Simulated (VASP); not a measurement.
BaAs:

```
Ba As
1.0
     2.13441   -6.10736    0.00000
     2.13441    6.10736    0.00000
     0.00000    0.00000    4.71424
Ba As
2 2
Direct
  0.35650 0.64350 0.25000
  0.64350 0.35650 0.75000
  0.88685 0.11315 0.75000
  0.11315 0.88685 0.25000
```

The cell was generated, and may not be a known phase.

| Property | Result |
| --- | --- |
| Program | VASP 6.6.1 |
| Task | relaxation of cell and atoms |
| Functional | PBE |
| Potentials or basis | VASP PAW PBE potentials, release 64 (Ba_sv, As_d) |
| Cutoff | 510 eV |
| k mesh | 4 × 4 × 4 |
| Occupations | gaussian, width 0.1 eV |
| Spin | no spin polarisation |

At the start: pressure 7.5 GPa; volume 30.73 Å³/atom.

Problem. Where does the relaxation end?

Solution. Over 28 steps the energy falls by 242.1 meV/atom and the volume is 33.79 Å³/atom (+10.0 %); space group Cmcm (No. 63, to 0.1 Å) before and after.

Step by step:
| step | energy change (eV) | largest force (eV/Å) | pressure (GPa) | volume (Å³) |
| --- | --- | --- | --- | --- |
| 1 | 0.0000 | 1.5209 | 7.47 | 122.91 |
| 2 | -0.6273 | 0.5754 | -1.70 | 150.20 |
| 3 | -0.6388 | 0.6569 | -0.87 | 146.16 |
| 4 | -0.7245 | 0.5077 | -0.62 | 143.76 |
| 5 | -0.8542 | 0.3149 | 0.63 | 136.61 |
| 6 | -0.8545 | 0.3009 | 0.72 | 136.09 |
| 7 | -0.8738 | 0.1876 | -0.30 | 139.60 |
| 8 | -0.8738 | 0.1883 | -0.30 | 139.57 |
| 9 | -0.8872 | 0.1699 | -0.14 | 138.80 |
| 10 | -0.9157 | 0.1857 | 0.38 | 136.51 |
| 11 | -0.8945 | 0.2506 | 1.70 | 132.01 |
| 12 | -0.9203 | 0.2019 | 0.74 | 135.11 |
| 13 | -0.9261 | 0.1889 | 0.64 | 135.40 |
| 14 | -0.9386 | 0.1453 | 0.30 | 136.25 |
| 15 | -0.9333 | 0.1815 | -0.21 | 137.95 |
| 16 | -0.9415 | 0.1108 | 0.10 | 136.88 |
| 17 | -0.9445 | 0.1032 | 0.03 | 136.98 |
| 18 | -0.9525 | 0.0786 | -0.17 | 137.28 |
| 19 | -0.9596 | 0.0479 | -0.47 | 137.86 |
| 20 | -0.9623 | 0.1006 | -0.15 | 136.31 |
| 21 | -0.9623 | 0.1011 | -0.14 | 136.29 |
| 22 | -0.9637 | 0.0858 | -0.08 | 135.94 |
| 23 | -0.9656 | 0.0549 | 0.17 | 134.89 |
| 24 | -0.9667 | 0.0468 | 0.09 | 135.06 |
| 25 | -0.9677 | 0.0329 | -0.04 | 135.34 |
| 26 | -0.9666 | 0.0624 | -0.29 | 135.90 |
| 27 | -0.9678 | 0.0260 | -0.10 | 135.48 |
| 28 | -0.9683 | 0.0195 | -0.04 | 135.16 |

Final structure:
```yaml
crystal:
  lattice:
    - [2.42249, -6.12977, 0.00000]
    - [2.42249, 6.12977, 0.00000]
    - [0.00000, 0.00000, 4.55106]
  atoms:
    - { symbol: Ba, position: [0.36592, 0.63408, 0.25000] }
    - { symbol: Ba, position: [0.63408, 0.36592, 0.75000] }
    - { symbol: As, position: [0.92068, 0.07933, 0.75000] }
    - { symbol: As, position: [0.07933, 0.92068, 0.25000] }
```

Caveat: the k points lie up to 0.35 Å⁻¹ apart in the final cell, too coarse for converged energies and pressures of a metal.

The PBE cell relaxation behind this (4 atoms in its input) took 30 min of wall time on one MPI rank of Intel Xeon Platinum 8259CL (Skylake/Cascade Lake). Command: `mpirun -np 1 vasp_std > vasp.out`. The host was shared with other jobs.
